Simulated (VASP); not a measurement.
# SiC (Cmm2) in VASP: further runs

SiC is run at these levels: r2SCAN; tasks: single point.

Program: VASP 6.6.1. These are calculated values, not measurements. Logs are shortened: lines on timing, memory, paths and dates and some standing lists are left out, and cuts for length are marked.

### Step 1. The cell of the first run

Symmetry: Cmm2, No. 35, orthorhombic system. The conventional cell has a = 6.149 Å, b = 6.149 Å, c = 4.348 Å, α = 90.00°, β = 90.00°, γ = 90.00°. Si (site symmetry mm2) has 4 C at 1.82 to 1.95 Å within 2.4 Å. Within 2.5 Å of Si (site symmetry 2) lie 4 C at 1.88 Å. Si (site symmetry mm2) has 4 C at 1.88 Å within 2.5 Å. Within 2.5 Å of C (site symmetry m) lie 4 Si at 1.88 to 1.95 Å. C (site symmetry m) has 4 Si at 1.82 to 1.88 Å within 2.4 Å.

### Step 2. Single point, r2SCAN (atom 1 (Si) moved +0.120 Å along Cartesian [0 1 0])

POSCAR reads:

```
SiC
1.0
    4.3480000000      0.0000000000      0.0000000000
    0.0000000000     -4.3480000000      0.0000000000
    0.0000000000      0.0000000000     -4.3480000000
Si C
4 4
Direct
    0.0000000000      0.4724011040      0.5000000000
    0.5000000000      0.0000000000      0.5000000000
    0.5000000000      0.5000000000      0.0000000000
    0.0000000000      0.0000000000      0.0000000000
    0.7500000000      0.7500000000      0.7500000000
    0.2500000000      0.2500000000      0.7500000000
    0.2500000000      0.7500000000      0.2500000000
    0.7500000000      0.2500000000      0.2500000000
```

INCAR.step1 reads:

```
SYSTEM = SiC
ALGO     = Normal         ! electronic algorithm
EDIFF    = 1E-4           ! SCF threshold, eV
ENCUT    = 520            ! plane-wave cutoff, eV
GGA      = PE             ! functional
ISMEAR   = 0              ! smearing method
LASPH    = .TRUE.         ! aspherical terms in the spheres
LCHARG   = .FALSE.        ! write CHGCAR
LREAL    = .FALSE.        ! projectors in reciprocal space
LWAVE    = .TRUE.         ! write WAVECAR
NBANDS   = 26             ! bands
NELM     = 100            ! most SCF steps
PREC     = Accurate       ! precision mode
SIGMA    = 0.05           ! smearing width, eV
```

INCAR.step2 reads:

```
SYSTEM = SiC
ALGO     = Normal         ! electronic algorithm
EDIFF    = 1E-6           ! SCF threshold, eV
ENCUT    = 520            ! plane-wave cutoff, eV
ISIF     = 2              ! what is computed and relaxed
ISMEAR   = 0              ! smearing method
ISTART   = 1            
LASPH    = .TRUE.         ! aspherical terms in the spheres
LCHARG   = .FALSE.        ! write CHGCAR
LMIXTAU  = .TRUE.       
LREAL    = .FALSE.        ! projectors in reciprocal space
LWAVE    = .FALSE.        ! write WAVECAR
METAGGA  = R2SCAN         ! meta-GGA
NBANDS   = 26             ! bands
NELM     = 100            ! most SCF steps
PREC     = Accurate       ! precision mode
SIGMA    = 0.05           ! smearing width, eV
```

KPOINTS reads:

```
k-points
0
G
  6 6 6
  0 0 0
```

Potentials or basis: VASP PAW PBE potentials, release 64 (Si, C).

Launch:

```
> cat potpaw_PBE.64/Si/POTCAR potpaw_PBE.64/C/POTCAR > POTCAR
> cp INCAR.step1 INCAR
> mpirun -np 1 vasp_std > vasp.out
> cp INCAR.step2 INCAR
> mpirun -np 1 vasp_std > vasp.out
```

OUTCAR:

```text
SYSTEM = SiC
   EDIFF = 1E-6
   ENCUT = 520
   ISIF = 2
   ISMEAR = 0
   ISTART = 1
   LASPH = .TRUE.
   LREAL = .FALSE.
   METAGGA = R2SCAN
   NELM = 100
   PREC = Accurate

 ion  position               nearest neighbor table
   1  0.000  0.472  0.500-   6 1.82   8 1.82   7 1.95   5 1.95   2 2.99   4 2.99   4 2.99   2 2.99
                             3 3.08   3 3.08   3 3.08   3 3.08
   2  0.500  0.000  0.500-   5 1.88   6 1.88   7 1.88   8 1.88   1 2.99   1 2.99   4 3.07   3 3.07
                             4 3.07   3 3.07   3 3.07   3 3.07   4 3.07   4 3.07
   3  0.500  0.500  0.000-   5 1.88   6 1.88   7 1.88   8 1.88   2 3.07   4 3.07   2 3.07   2 3.07
                             4 3.07   2 3.07   4 3.07   4 3.07   1 3.08   1 3.08   1 3.08   1 3.08
   4  0.000  0.000  0.000-   5 1.88   6 1.88   7 1.88   8 1.88   1 2.99   1 2.99   3 3.07   2 3.07
                             2 3.07   3 3.07   2 3.07   3 3.07   2 3.07   3 3.07
   5  0.750  0.750  0.750-   2 1.88   3 1.88   4 1.88   1 1.95
   6  0.250  0.250  0.750-   1 1.82   2 1.88   3 1.88   4 1.88
   7  0.250  0.750  0.250-   2 1.88   3 1.88   4 1.88   1 1.95
   8  0.750  0.250  0.250-   1 1.82   2 1.88   3 1.88   4 1.88

  LATTYP: Found a simple cubic cell.
 ALAT       =     4.3480000000

  Lattice vectors:

 A1 = (   4.3480000000,   0.0000000000,   0.0000000000)
 A2 = (   0.0000000000,  -4.3480000000,   0.0000000000)
 A3 = (   0.0000000000,   0.0000000000,  -4.3480000000)

Analysis of symmetry for initial positions (statically):
=====================================================================
 Subroutine PRICEL returns:
 Original cell was already a primitive cell.

 Routine SETGRP: Setting up the symmetry group for a
 simple cubic supercell.

 Subroutine GETGRP returns: Found  4 space group operations
 (whereof  2 operations were pure point group operations)
 out of a pool of 48 trial point group operations.

The static configuration has the point symmetry C_2 .
 The point group associated with its full space group is C_2v.

Analysis of symmetry for dynamics (positions and initial velocities):
=====================================================================
 Subroutine PRICEL returns:
 Original cell was already a primitive cell.

 Routine SETGRP: Setting up the symmetry group for a
 simple cubic supercell.

 Subroutine GETGRP returns: Found  4 space group operations
 (whereof  2 operations were pure point group operations)
 out of a pool of 48 trial point group operations.

The dynamic configuration has the point symmetry C_2 .
 The point group associated with its full space group is C_2v.

 Subroutine INISYM returns: Found  4 space group operations
 (whereof  2 operations are pure point group operations),
 and found     1 'primitive' translations

----------------------------------------------------------------------------------------

                                     Primitive cell

  volume of cell :      82.1994

  direct lattice vectors                    reciprocal lattice vectors
     4.348000000  0.000000000  0.000000000     0.229990800  0.000000000  0.000000000
     0.000000000 -4.348000000  0.000000000     0.000000000 -0.229990800  0.000000000
     0.000000000  0.000000000 -4.348000000     0.000000000  0.000000000 -0.229990800

  length of vectors
     4.348000000  4.348000000  4.348000000     0.229990800  0.229990800  0.229990800

  position of ions in fractional coordinates (direct lattice)
     0.000000000  0.472401104  0.500000000
     0.500000000  0.000000000  0.500000000
     0.500000000  0.500000000  0.000000000
     0.000000000  0.000000000  0.000000000
     0.750000000  0.750000000  0.750000000
     0.250000000  0.250000000  0.750000000
     0.250000000  0.750000000  0.250000000
     0.750000000  0.250000000  0.250000000

  ion indices of the primitive-cell ions
   primitive index   ion index
                 1           1
                 2           2
                 3           3
                 4           4
                 5           5
                 6           6
                 7           7
                 8           8

----------------------------------------------------------------------------------------

 KPOINTS: k-points

Automatic generation of k-mesh.
 Grid dimensions read from file:
 generate k-points for:    6    6    6

 Generating k-lattice:

  Cartesian coordinates                     Fractional coordinates (reciprocal lattice)
     0.038331800  0.000000000  0.000000000     0.166666667  0.000000000  0.000000000
     0.000000000 -0.038331800  0.000000000     0.000000000  0.166666667  0.000000000
     0.000000000  0.000000000 -0.038331800     0.000000000  0.000000000  0.166666667

  Length of vectors
     0.038331800  0.038331800  0.038331800

  Shift w.r.t. Gamma in fractional coordinates (k-lattice)
     0.000000000  0.000000000  0.000000000

 Subroutine IBZKPT returns following result:
 ===========================================

 Found     52 irreducible k-points:

 Following reciprocal coordinates:
            Coordinates               Weight
  0.000000  0.000000  0.000000      1.000000
  0.166667  0.000000  0.000000      4.000000
  0.000000  0.166667  0.000000      2.000000
  0.333333  0.000000  0.000000      4.000000
  0.000000  0.333333  0.000000      2.000000
  0.500000  0.000000  0.000000      2.000000
[... 16 lines left out ...]
  0.333333  0.000000  0.500000      4.000000
  0.500000  0.500000  0.000000      2.000000
 [... further k-points ...]
   k-points           NKPTS =     52   k-points in BZ     NKDIM =     52   number of bands    NBANDS=     26
   number of dos      NEDOS =    301   number of ions     NIONS =      8
   total plane-waves  NPLWV =  32768
   dimension x,y,z NGX =    32 NGY =   32 NGZ =   32
   dimension x,y,z NGXF=    64 NGYF=   64 NGZF=   64
   ions per type =               4   4
   NGX,Y,Z   is equivalent  to a cutoff of  12.24, 12.24, 12.24 a.u.
   NGXF,Y,Z  is equivalent  to a cutoff of  24.47, 24.47, 24.47 a.u.
 SYSTEM =  SiC
   PREC   = accura    normal or accurate (medium, high low for compatibility)
   ISTART =      1    job   : 0-new  1-cont  2-samecut
   ICHARG =      0    charge: 1-file 2-atom 10-const
   ISPIN  =      1    spin polarized calculation?
   LNONCOLLINEAR =      F non collinear calculations
   LSORBIT =      F    spin-orbit coupling
   LASPH  =      T    aspherical Exc in radial PAW
   ENCUT  =  520.0 eV  38.22 Ry    6.18 a.u.   8.08  8.08  8.08*2*pi/ulx,y,z
   NELM   =    100;   NELMIN=  2; NELMDL=  0     # of ELM steps
   EDIFF  = 0.1E-05   stopping-criterion for ELM
   LREAL  =      F    real-space projection
   EDIFFG = 0.1E-04   stopping-criterion for IOM
   NSW    =      0    number of steps for IOM
   IBRION =     -1    ionic relax: 0-MD 1-quasi-New 2-CG
   NFREE  =      0    steps in history (QN), initial steepest desc. (CG)
   ISIF   =      2    stress and relaxation
   ISYM   =      2    0-nonsym 1-usesym 2-fastsym
   POTIM  = 0.5000    time-step for ionic-motion
   TEBEG  =    0.0;   TEEND  =   0.0 temperature during run
   PSTRESS=    0.0 pullay stress
   NELECT =      32.0000    total number of electrons
   NUPDOWN=      -1.0000    fix difference up-down
   EMIN   =  10.00;   EMAX   =-10.00  energy-range for DOS
   EFERMI =   0.00;   METHOD = LEGACY
   ISMEAR =     0;   SIGMA  =   0.05  broadening in eV -4-tet -1-fermi 0-gaus
   EFERMI_NEDOS =   21; number of points for ismear=-14 and -15
   IALGO  =     38    algorithm
   IMIX   =      4    mixing-type and parameters
     AMIX     =   0.40;   BMIX     =  1.00
     AMIX_MAG =   1.60;   BMIX_MAG =  1.00
  volume/ion in A,a.u.               =      10.27        69.34
  Fermi-wavevector in a.u.,A,eV,Ry     =   1.195369  2.258920 19.441458  1.428907
  Thomas-Fermi vector in A             =   2.331336
   LORBIT       =      0    0 simple, 1 ext, 2 COOP (PROOUT), +10 PAW based schemes
   METAGGA = R2SCAN    functional components
   LHFCALC =     F    Hartree Fock is set to
   AEXX    =    0.0000 exact exchange contribution
   IVDW    =     0    specifies the selected vdW correction
   LEPSILON=     F    determine dielectric tensor
   LRPA    =     F    only Hartree local field effects (RPA)
 non-spin polarized calculation
 Gauss-broadening in eV      SIGMA  =   0.05
  energy-cutoff  :      520.00
  volume of cell :       82.20
 maximum number of plane-waves:      2272
   NGX = 17   NGY = 17   NGZ = 17

 number of electron      32.0000007 magnetization

 Free energy of the ion-electron system (eV)
  ---------------------------------------------------
  ext. energy  EPLUGINS =         0.00000000
  ---------------------------------------------------
  free energy    TOTEN  =       -77.11601224 eV

  energy without entropy =      -77.11601224  energy(sigma->0) =      -77.11601224

 E-fermi :   8.4975     XC(G=0): -11.9652

 val. band max:        8.2306346806   @ k =   0.0000   0.0000   0.0000
 cond. band min:       9.4528382030   @ k =   0.0000   0.0000   0.0000
 fundamental gap:      1.2222035224
 Fermi energy:         8.4975239013

 k-point     1 :       0.0000    0.0000    0.0000
  band No.  band energies     occupation
      1      -8.1979      2.00000
      2      -3.2987      2.00000
      3      -3.0679      2.00000
      4      -2.8396      2.00000
      5      -0.0411      2.00000
      6      -0.0290      2.00000
[... 18 lines left out ...]
     25      16.0233      0.00000
     26      16.0327      0.00000

 k-point     2 :       0.1667    0.0000    0.0000
  band No.  band energies     occupation
      1      -8.0095      2.00000
      2      -3.9823      2.00000
      3      -3.0163      2.00000
      4      -2.9645      2.00000
      5       0.1143      2.00000
      6       0.1522      2.00000
[... 18 lines left out ...]
     25      16.5096      0.00000
[... 608 lines left out ...]
     25      17.2782      0.00000
     26      17.4419      0.00000

 k-point    24 :       0.5000    0.5000    0.0000
  band No.  band energies     occupation
      1      -5.3747      2.00000
      2      -5.2329      2.00000
      3      -4.8831      2.00000
      4      -4.7449      2.00000
      5       1.5878      2.00000
      6       1.8066      2.00000
[... 18 lines left out ...]
     25      17.6945      0.00000
     26      17.7930      0.00000

 [... further k-points ...]

------------------------ aborting loop because EDIFF is reached ----------------------------------------

  FORCE on cell =-STRESS in cart. coord.  units (eV):
  Direction    XX          YY          ZZ          XY          YZ          ZX
  --------------------------------------------------------------------------------------
  -------------------------------------------------------------------------------------
  Total        1.0002286      0.5167652      1.0002286      0.0000000      0.0000000     -0.9735734
  in kB       19.4958086     10.0724532     19.4958086      0.0000000      0.0000000    -18.9762625
  external PRESSURE =      16.3546901 kB  Pullay stress =       0.0000000 kB

 VOLUME and BASIS-vectors are now :
 -----------------------------------------------------------------------------
  energy-cutoff  :      520.00
  volume of cell :       82.20
      direct lattice vectors                 reciprocal lattice vectors
     4.348000000  0.000000000  0.000000000     0.229990800  0.000000000  0.000000000
     0.000000000 -4.348000000  0.000000000     0.000000000 -0.229990800  0.000000000
     0.000000000  0.000000000 -4.348000000     0.000000000  0.000000000 -0.229990800

 POSITION                                       TOTAL-FORCE (eV/Angst)
 -----------------------------------------------------------------------------------
      0.00000     -2.05400     -2.17400         0.000000     -3.164414      0.000000
      2.17400      0.00000     -2.17400         0.000000      0.691326      0.000000
      2.17400     -2.17400      0.00000         0.000000     -0.581808      0.000000
      0.00000      0.00000      0.00000         0.000000      0.691326      0.000000
      3.26100     -3.26100     -3.26100         0.239305      0.530562      0.239305
      1.08700     -1.08700     -3.26100         0.418198      0.651223     -0.418198
      1.08700     -3.26100     -1.08700        -0.239305      0.530562     -0.239305
      3.26100     -1.08700     -1.08700        -0.418198      0.651223      0.418198
 -----------------------------------------------------------------------------------
    total drift:                               -0.000000      0.000102     -0.000000

  FREE ENERGIE OF THE ION-ELECTRON SYSTEM (eV)
  ---------------------------------------------------
  free  energy   TOTEN  =       -77.1160122416 eV

  energy  without entropy=      -77.1160122416  energy(sigma->0) =      -77.11601224
```

Run time: 4 min. Hardware: 1 thread of AMD EPYC 7R13 (Zen 3), shared host; peak memory 0.2 GiB.

Results:

```
Free energy            : -77.1160 eV
Pressure               : 1.6 GPa
Largest force          : 3.164 eV/Å
Band gap on the k mesh : 1.22 eV
```

Forces in eV/Å, atoms in the order of the input:
```
Si   0.000 -3.164  0.000
Si   0.000  0.691  0.000
Si   0.000 -0.582  0.000
Si   0.000  0.691  0.000
C    0.239  0.531  0.239
C    0.418  0.651 -0.418
C   -0.239  0.531 -0.239
C   -0.418  0.651  0.418
```

Caveat: the cell differs from its parent crystal (atom 1 (Si) moved +0.120 Å along Cartesian [0 1 0]); the PAW data sets were made with another functional, which shifts forces and pressure a little.

### Step 3. Single point, r2SCAN (atom 1 (Si) moved -0.060 Å along Cartesian [0 1 0])

POSCAR, as its differences from that of step 2:

```diff
@@ -8,3 +8,3 @@
 Direct
-    0.0000000000      0.4724011040      0.5000000000
+    0.0000000000      0.5137994480      0.5000000000
     0.5000000000      0.0000000000      0.5000000000
```

INCAR.step1 reads:

```
SYSTEM = SiC
ALGO = Normal ; EDIFF = 1E-4
ENCUT = 520 ; GGA = PE
ISMEAR = 0 ; LASPH = .True.
LCHARG = .False. ; LREAL = .False.
LWAVE = .True. ; NBANDS = 26
NELM = 60 ; PREC = Accurate
SIGMA = 0.05
```

INCAR.step2 reads:

```
SYSTEM = SiC
ALGO = Normal ; EDIFF = 1E-6
ENCUT = 520 ; ISIF = 2
ISMEAR = 0 ; ISTART = 1
LASPH = .True. ; LCHARG = .False.
LMIXTAU = .True. ; LREAL = .False.
LWAVE = .False. ; METAGGA = R2SCAN
NBANDS = 26 ; NELM = 60
PREC = Accurate ; SIGMA = 0.05
```

KPOINTS reads:

```
k-points
0
Gamma
  6 6 6
  0 0 0
```

Potentials or basis: VASP PAW PBE potentials, release 64 (Si, C).

Launch:

```
> cat potpaw_PBE.64/Si/POTCAR potpaw_PBE.64/C/POTCAR > POTCAR
> cp INCAR.step1 INCAR
> mpirun -np 1 vasp_std > vasp.out
> cp INCAR.step2 INCAR
> mpirun -np 1 vasp_std > vasp.out
```

Run time: 3.9 min. Hardware: 1 thread of AMD EPYC 7R13 (Zen 3), shared host; peak memory 0.2 GiB.

It converged, with:

```yaml
Free_energy: -77.2589 eV
Pressure: 1.3 GPa
Largest_force: 1.594 eV/Å
Band_gap_on_the_k_mesh: 1.48 eV
```

Forces on the atoms (eV/Å):
```
Si   0.000  1.594  0.000
Si   0.000 -0.347  0.000
Si   0.000  0.293  0.000
Si   0.000 -0.347  0.000
C   -0.185 -0.313 -0.185
C   -0.140 -0.283  0.140
C    0.185 -0.313  0.185
C    0.140 -0.283 -0.140
```

Stress tensor (GPa, compression positive):
```
1.33 0.00 0.93
0.00 1.10 0.00
0.93 0.00 1.33
```

Levels at points of the mesh, in eV from the valence-band top:
```
           k point  band 13  band 14  band 15  band 16  band 17  band 18  band 19  band 20
(0.00, 0.00, 0.00)    -3.36    -0.15    -0.08     0.00     1.48     1.63     1.80     4.75
(0.50, 0.00, 0.00)    -2.11    -2.11    -2.10    -2.09     4.47     4.47     5.65     5.66
(0.00, 0.50, 0.00)    -2.32    -2.22    -2.00    -1.90     4.39     4.56     5.54     5.78
(0.50, 0.50, 0.00)    -1.39    -1.35    -1.29    -1.25     5.87     5.95     6.06     6.15
(0.50, 0.00, 0.50)    -1.53    -1.41    -1.24    -1.11     5.96     5.99     6.03     6.06
(0.50, 0.50, 0.50)    -1.18    -1.14    -1.10    -0.96     5.94     5.95     5.98     6.00
```

Caveat: the cell differs from its parent crystal (atom 1 (Si) moved -0.060 Å along Cartesian [0 1 0]); the PAW data sets were made with another functional, which shifts forces and pressure a little. A k mesh can miss the band edges.
